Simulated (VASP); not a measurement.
Here is a VASP 6.6.1 calculation.

INCAR

```
PREC = Accurate ; ENCUT = 700
EDIFF = 1E-6 ; ISMEAR = 0
SIGMA = 0.05 ; LREAL = F
LASPH = T ; NELM = 120
ALGO = Normal ; ISIF = 2
LWAVE = F ; LCHARG = F
GGA = PE ; IVDW = 13
NBANDS = 20 ; GGA_COMPAT = F
```

The input KPOINTS:

```
regular mesh
0
Gamma
  8 8 8
```

The input POSCAR:

```
CdO
1.0
    0.0000000000      2.3790976023      2.3790976023
    2.3790976023      0.0000000000      2.3790976023
    2.3790976023      2.3790976023      0.0000000000
Cd O
1 1
Direct
    0.0000000000      0.0000000000      0.0000000000
    0.5000000000      0.5000000000      0.5000000000
```

Potentials or basis: VASP PAW PBE potentials, release 64 (Cd_sv_GW, O).

Launch:

```bash
$ cat potpaw_PBE.64/Cd_sv_GW/POTCAR potpaw_PBE.64/O/POTCAR > POTCAR
$ mpirun -np 1 vasp_std > vasp.out
```

**Question.** Estimate the pressure.

**Answer.** -2.8 GPa.

**Question.** Estimate the dispersion energy per atom.

**Answer.** -0.303 eV.

**Question.** What does it give for the band gap on the k mesh?

**Answer.** Zero (bands 13 and 14 overlap by 0.48 eV).

Caveat: semilocal functionals underestimate gaps, and a narrow one can read as zero.

Cost: the PBE+D4 single point behind this (2 atoms in its input) took 12 s (wall time) on one MPI rank of AMD EPYC 9R45 (Zen 5). The host was shared with other jobs, which can slow a run.
